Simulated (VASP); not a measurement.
BRu4: relaxation of cell and atoms with PBE

Crystal: BRu4.

```
B Ru
1.0
    -2.50023    2.50023    2.50023
     2.50023   -2.50023    2.50023
     2.50023    2.50023   -2.50023
B Ru
1 4
Direct
  0.00000 0.00000 0.00000
  0.00000 0.00000 0.50000
  0.00000 0.50000 0.00000
  0.50000 0.00000 0.00000
  0.50000 0.50000 0.50000
```

The cell was generated, and may not be a known phase.

```
Program                : VASP 6.6.1
Task                   : relaxation of cell and atoms
Functional             : PBE
Potentials or basis    : VASP PAW PBE potentials, release 64 (B, Ru_pv)
Cutoff                 : 500 eV
k mesh                 : 5 × 5 × 5
Occupations            : gaussian, width 0.2 eV
Spin                   : no spin polarisation
Dipole correction      : no
Further INCAR settings : ALGO = Normal; EDIFF = 1e-07; IBRION = 2; EDIFFG = -0.08; NSW = 36; ISIF = 3
```

```
Relaxed volume                        : 13.95 Å³/atom
Relaxed cell                          : a = 4.492 Å, b = 4.492 Å, c = 4.492 Å, α = 109.47°, β = 109.47°, γ = 109.47°
Space group after relaxing (to 0.1 Å) : Im-3m (No. 229)
Energy gained by relaxing             : 132.8 meV/atom
Ionic steps                           : 4
Pressure after relaxing               : -0.3 GPa
Band gap on the k mesh                : zero (an odd number of electrons rules out a gap without spin polarisation)
```

The path:
```
step  energy change (eV)  largest force (eV/Å)  pressure (GPa)  volume (Å³)
   1              0.0000                0.0000           32.89        62.52
   2              1.7837                0.0000          -32.66        88.74
   3             -0.6596                0.0000           -2.16        70.32
   4             -0.6639                0.0000           -0.32        69.76
```

Final structure:
```
CELL_PARAMETERS angstrom
-2.59329 2.59329 2.59329
2.59329 -2.59329 2.59329
2.59329 2.59329 -2.59329
ATOMIC_POSITIONS crystal
B 0.00000 0.00000 0.00000
Ru 0.00000 0.00000 0.50000
Ru 0.00000 0.50000 0.00000
Ru 0.50000 0.00000 0.00000
Ru 0.50000 0.50000 0.50000
```

Levels at points of the mesh, in eV from the Fermi level:
```tsv
k point	band 25	band 26	band 27	band 28	band 29	band 30	band 31	band 32	band 33	band 34
(0.00, 0.00, 0.00)	-0.45	-0.45	-0.45	-0.43	-0.43	-0.43	1.26	1.26	1.26	2.98
```

Run time: 64 s on 1 thread of Intel Xeon 8481C (shared host), peak memory 0.19 GiB.
